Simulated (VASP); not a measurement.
# TiO2 (P4_2/mnm) in VASP: further runs

Runs on TiO2. Level: LDA. Tasks: relaxation of cell and atoms.

All numbers are computed with VASP 6.6.1; they aren't measurements. Logs are shortened: lines on timing, memory, paths and dates and some standing lists are left out, and cuts for length are marked.

## Step 1: The cell of the first run

Symmetry: P4_2/mnm, No. 136, tetragonal system. The conventional cell has a = 4.548 Å, b = 4.548 Å, c = 2.917 Å, α = 90.00°, β = 90.00°, γ = 90.00°. Ti (site symmetry mmm) has 6 O at 1.93 to 1.96 Å within 2.6 Å. Within 2.6 Å of O (site symmetry m2m) lie 3 Ti at 1.93 to 1.96 Å and 1 O at 2.52 Å.

## Step 2: Relaxation of cell and atoms, LDA, target pressure 4 GPa, at which the enthalpy is minimised

Input file INCAR:

```
PREC = Accurate
ENCUT = 600
EDIFF = 1E-6
ISMEAR = 0
SIGMA = 0.01
LREAL = False
LASPH = True
NELM = 100
ALGO = Normal
ISIF = 3
LWAVE = False
LCHARG = False
GGA = CA
IBRION = 2
NSW = 100
EDIFFG = -0.002
PSTRESS = 40.0
```

Input file KPOINTS:

```
Automatic mesh
0
Gamma
  6 6 8
```

Input file POSCAR:

```
TiO2
1.0
    4.5481613860      0.0000000000      0.0000000000
    0.0000000000      4.5481613860      0.0000000000
    0.0000000000      0.0000000000      2.9171283508
Ti O
2 4
Direct
    0.0000000000      0.0000000000      0.0000000000
    0.5000000000      0.5000000000      0.5000000000
    0.3039661003      0.3039661003      0.0000000000
    0.1960338997      0.8039661003      0.5000000000
    0.6960338997      0.6960338997      0.0000000000
    0.8039661003      0.1960338997      0.5000000000
```

Potentials or basis: VASP PAW LDA potentials, release 64 (Ti_sv, O).

Launch:

```sh
cat potpaw_LDA.64/Ti_sv/POTCAR potpaw_LDA.64/O/POTCAR > POTCAR
mpirun -np 1 vasp_std > vasp.out
```

OUTCAR:

```text
PREC = Accurate
   ENCUT = 600
   EDIFF = 1E-6
   ISMEAR = 0
   LREAL = False
   LASPH = True
   NELM = 100
   ISIF = 3
   GGA = CA
   IBRION = 2
   NSW = 100
   EDIFFG = -0.002
   PSTRESS = 40.0

 ion  position               nearest neighbor table
   1  0.000  0.000  0.000-   4 1.93   6 1.93   4 1.93   6 1.93   5 1.96   3 1.96
   2  0.500  0.500  0.500-   3 1.93   5 1.93   3 1.93   5 1.93   4 1.96   6 1.96
   3  0.304  0.304  0.000-   2 1.93   2 1.93   1 1.96
   4  0.196  0.804  0.500-   1 1.93   1 1.93   2 1.96
   5  0.696  0.696  0.000-   2 1.93   2 1.93   1 1.96
   6  0.804  0.196  0.500-   1 1.93   1 1.93   2 1.96

  LATTYP: Found a simple tetragonal cell.
 ALAT       =     4.5481613860
 C/A-ratio  =     0.6413862885

  Lattice vectors:

 A1 = (   4.5481613860,   0.0000000000,   0.0000000000)
 A2 = (   0.0000000000,   4.5481613860,   0.0000000000)
 A3 = (   0.0000000000,   0.0000000000,   2.9171283508)

Analysis of symmetry for initial positions (statically):
=====================================================================
 Subroutine PRICEL returns:
 Original cell was already a primitive cell.

 Routine SETGRP: Setting up the symmetry group for a
 simple tetragonal supercell.

 Subroutine GETGRP returns: Found 16 space group operations
 (whereof  8 operations were pure point group operations)
 out of a pool of 16 trial point group operations.

The static configuration has the point symmetry D_2h.
 The point group associated with its full space group is D_4h.

Analysis of symmetry for dynamics (positions and initial velocities):
=====================================================================
 Subroutine PRICEL returns:
 Original cell was already a primitive cell.

 Routine SETGRP: Setting up the symmetry group for a
 simple tetragonal supercell.

 Subroutine GETGRP returns: Found 16 space group operations
 (whereof  8 operations were pure point group operations)
 out of a pool of 16 trial point group operations.

The dynamic configuration has the point symmetry D_2h.
 The point group associated with its full space group is D_4h.

 Subroutine INISYM returns: Found 16 space group operations
 (whereof  8 operations are pure point group operations),
 and found     1 'primitive' translations

----------------------------------------------------------------------------------------

                                     Primitive cell

  volume of cell :      60.3431

  direct lattice vectors                    reciprocal lattice vectors
     4.548161386  0.000000000  0.000000000     0.219869067  0.000000000  0.000000000
     0.000000000  4.548161386  0.000000000     0.000000000  0.219869067  0.000000000
     0.000000000  0.000000000  2.917128351     0.000000000  0.000000000  0.342802880

  length of vectors
     4.548161386  4.548161386  2.917128351     0.219869067  0.219869067  0.342802880

  position of ions in fractional coordinates (direct lattice)
     0.000000000  0.000000000  0.000000000
     0.500000000  0.500000000  0.500000000
     0.303966100  0.303966100  0.000000000
     0.196033900  0.803966100  0.500000000
     0.696033900  0.696033900  0.000000000
     0.803966100  0.196033900  0.500000000

  ion indices of the primitive-cell ions
   primitive index   ion index
                 1           1
                 2           2
                 3           3
                 4           4
                 5           5
                 6           6

----------------------------------------------------------------------------------------

 KPOINTS: Automatic mesh

Automatic generation of k-mesh.
 Grid dimensions read from file:
 generate k-points for:    6    6    8

 Generating k-lattice:

  Cartesian coordinates                     Fractional coordinates (reciprocal lattice)
     0.036644844  0.000000000  0.000000000     0.166666667  0.000000000  0.000000000
     0.000000000  0.036644844  0.000000000     0.000000000  0.166666667  0.000000000
     0.000000000  0.000000000  0.042850360     0.000000000  0.000000000  0.125000000

  Length of vectors
     0.036644844  0.036644844  0.042850360

  Shift w.r.t. Gamma in fractional coordinates (k-lattice)
     0.000000000  0.000000000  0.000000000

 Subroutine IBZKPT returns following result:
 ===========================================

 Found     50 irreducible k-points:

 Following reciprocal coordinates:
            Coordinates               Weight
  0.000000  0.000000  0.000000      1.000000
  0.166667  0.000000  0.000000      4.000000
  0.333333  0.000000  0.000000      4.000000
  0.500000  0.000000  0.000000      2.000000
  0.166667  0.166667  0.000000      4.000000
  0.333333  0.166667  0.000000      8.000000
[... 16 lines left out ...]
  0.333333  0.000000  0.250000      8.000000
  0.500000  0.000000  0.250000      4.000000
 [... further k-points ...]
   k-points           NKPTS =     50   k-points in BZ     NKDIM =     50   number of bands    NBANDS=     28
   number of dos      NEDOS =    301   number of ions     NIONS =      6
   total plane-waves  NPLWV =  31104
   dimension x,y,z NGX =    36 NGY =   36 NGZ =   24
   dimension x,y,z NGXF=    72 NGYF=   72 NGZF=   48
   ions per type =               2   4
   NGX,Y,Z   is equivalent  to a cutoff of  13.16, 13.16, 13.68 a.u.
   NGXF,Y,Z  is equivalent  to a cutoff of  26.32, 26.32, 27.36 a.u.
 SYSTEM =  unknown system
   PREC   = accura    normal or accurate (medium, high low for compatibility)
   ISTART =      0    job   : 0-new  1-cont  2-samecut
   ICHARG =      2    charge: 1-file 2-atom 10-const
   ISPIN  =      1    spin polarized calculation?
   LNONCOLLINEAR =      F non collinear calculations
   LSORBIT =      F    spin-orbit coupling
   LASPH  =      T    aspherical Exc in radial PAW
   ENCUT  =  600.0 eV  44.10 Ry    6.64 a.u.   9.08  9.08  5.83*2*pi/ulx,y,z
   NELM   =    100;   NELMIN=  2; NELMDL= -5     # of ELM steps
   EDIFF  = 0.1E-05   stopping-criterion for ELM
   LREAL  =      F    real-space projection
   EDIFFG = -.2E-02   stopping-criterion for IOM
   NSW    =    100    number of steps for IOM
   IBRION =      2    ionic relax: 0-MD 1-quasi-New 2-CG
   NFREE  =      1    steps in history (QN), initial steepest desc. (CG)
   ISIF   =      3    stress and relaxation
   ISYM   =      2    0-nonsym 1-usesym 2-fastsym
   POTIM  = 0.5000    time-step for ionic-motion
   TEBEG  =    0.0;   TEEND  =   0.0 temperature during run
   PSTRESS=   40.0 pullay stress
   NELECT =      48.0000    total number of electrons
   NUPDOWN=      -1.0000    fix difference up-down
   EMIN   =  10.00;   EMAX   =-10.00  energy-range for DOS
   EFERMI =   0.00;   METHOD = LEGACY
   ISMEAR =     0;   SIGMA  =   0.01  broadening in eV -4-tet -1-fermi 0-gaus
   EFERMI_NEDOS =   21; number of points for ismear=-14 and -15
   IALGO  =     38    algorithm
   IMIX   =      4    mixing-type and parameters
     AMIX     =   0.40;   BMIX     =  1.00
     AMIX_MAG =   1.60;   BMIX_MAG =  1.00
  volume/ion in A,a.u.               =      10.06        67.87
  Fermi-wavevector in a.u.,A,eV,Ry     =   1.516862  2.866454 31.305253  2.300871
  Thomas-Fermi vector in A             =   2.626195
   LORBIT       =      0    0 simple, 1 ext, 2 COOP (PROOUT), +10 PAW based schemes
   GGA     = CA    functional components
   LHFCALC =     F    Hartree Fock is set to
   AEXX    =    0.0000 exact exchange contribution
   IVDW    =     0    specifies the selected vdW correction
   LEPSILON=     F    determine dielectric tensor
   LRPA    =     F    only Hartree local field effects (RPA)
 conjugate gradient relaxation of ions
 non-spin polarized calculation
 Gauss-broadening in eV      SIGMA  =   0.01
  energy-cutoff  :      600.00
  volume of cell :       60.34
 maximum number of plane-waves:      2040
   NGX = 19   NGY = 19   NGZ = 11

--------------------------------------- Ionic step        1  -------------------------------------------

 number of electron      48.0000006 magnetization

 Free energy of the ion-electron system (eV)
  ---------------------------------------------------
  ext. energy  EPLUGINS =         0.00000000
  ---------------------------------------------------
  free energy    TOTEN  =       -58.78691016 eV

  energy without entropy =      -58.78691016  energy(sigma->0) =      -58.78691016

------------------------ aborting loop because EDIFF is reached ----------------------------------------

  FORCE on cell =-STRESS in cart. coord.  units (eV):
  Direction    XX          YY          ZZ          XY          YZ          ZX
  --------------------------------------------------------------------------------------
  -------------------------------------------------------------------------------------
  Total        0.3019175      0.3019175      0.4768102      0.0000000      0.0000000      0.0000000
  in kB        8.0162568      8.0162568     12.6598584      0.0000000      0.0000000      0.0000000
  external PRESSURE =     -30.4358760 kB  Pullay stress =      40.0000000 kB
[... 279 lines left out ...]
  enthalpy is  TOTEN    =       -57.2879718882 eV   P V=        1.4876461867

--------------------------------------- Ionic step        8  -------------------------------------------

 number of electron      47.9999995 magnetization

 Free energy of the ion-electron system (eV)
  ---------------------------------------------------
  ext. energy  EPLUGINS =         0.00000000
  ---------------------------------------------------
  free energy    TOTEN  =       -58.77585447 eV

  energy without entropy =      -58.77585447  energy(sigma->0) =      -58.77585447

 E-fermi :   5.1952     XC(G=0): -12.2410

 val. band max:        5.0780850604   @ k =   0.0000   0.0000   0.0000
 cond. band min:       6.9056980169   @ k =   0.0000   0.0000   0.0000
 fundamental gap:      1.8276129565
 Fermi energy:         5.1952084539

 k-point     1 :       0.0000    0.0000    0.0000
  band No.  band energies     occupation
      1     -50.9888      2.00000
      2     -50.9650      2.00000
      3     -27.7496      2.00000
      4     -27.7496      2.00000
      5     -27.5438      2.00000
      6     -27.5438      2.00000
[... 733 lines left out ...]
     27       8.3684      0.00000
     28       8.3684      0.00000

 [... further k-points ...]

------------------------ aborting loop because EDIFF is reached ----------------------------------------

  FORCE on cell =-STRESS in cart. coord.  units (eV):
  Direction    XX          YY          ZZ          XY          YZ          ZX
  --------------------------------------------------------------------------------------
  -------------------------------------------------------------------------------------
  Total        1.4900885      1.4900885      1.4784262      0.0000000      0.0000000      0.0000000
  in kB       40.0593105     40.0593105     39.7457833      0.0000000      0.0000000      0.0000000
  external PRESSURE =      -0.0451985 kB  Pullay stress =      40.0000000 kB
[... 21 lines left out ...]
  FREE ENERGIE OF THE ION-ELECTRON SYSTEM (eV)
  ---------------------------------------------------
  free  energy   TOTEN  =       -58.7758544744 eV

  energy  without entropy=      -58.7758544744  energy(sigma->0) =      -58.77585447

  enthalpy is  TOTEN    =       -57.2879721923 eV   P V=        1.4878822821

 reached required accuracy - stopping structural energy minimisation
```

Wall time 8.4 min (1 thread of Intel Xeon 8259CL, shared host); peak memory 0.22 GiB.

Results:

```yaml
Free_energy: -58.7759 eV
Relaxed_volume: 9.93 Å³/atom
Relaxed_cell: a = 4.523 Å, b = 4.523 Å, c = 2.913 Å, α = 90.00°, β = 90.00°, γ = 90.00°
Space_group_after_relaxing_to_0.1_Å: P4_2/mnm (No. 136)
Energy_change_on_relaxing_the_run_minimises_the_enthalpy: +1.8 meV/atom
Ionic_steps: 8
Pressure_after_relaxing: 4.0 GPa
Band_gap_on_the_k_mesh: 1.83 eV
```

Step by step:
```csv
step,energy change (eV),largest force (eV/Å),pressure (GPa),volume (Å³)
1,0.0000,0.0357,0.96,60.34
2,0.0478,0.1342,8.62,58.69
3,0.0106,0.0769,4.06,59.65
4,0.0109,0.0044,3.96,59.60
5,0.0109,0.0051,3.97,59.60
6,0.0112,0.0000,4.03,59.59
7,0.0113,0.0017,4.02,59.59
8,0.0111,0.0014,4.00,59.60
```

Final structure:
```xyz
6
Lattice="4.5232 0.0000 0.0000 0.0000 4.5232 0.0000 0.0000 0.0000 2.9129" Properties=species:S:1:pos:R:3 pbc="T T T"
Ti    0.0000    0.0000    0.0000
Ti    2.2616    2.2616    1.4565
O     1.3722    1.3722    0.0000
O     0.8894    3.6338    1.4565
O     3.1510    3.1510    0.0000
O     3.6338    0.8894    1.4565
```

Caveat: the cell is relaxed towards a set pressure, so the run minimises the enthalpy, not the energy. A k mesh can miss the band edges.

(Continued in part 2 of 2.)
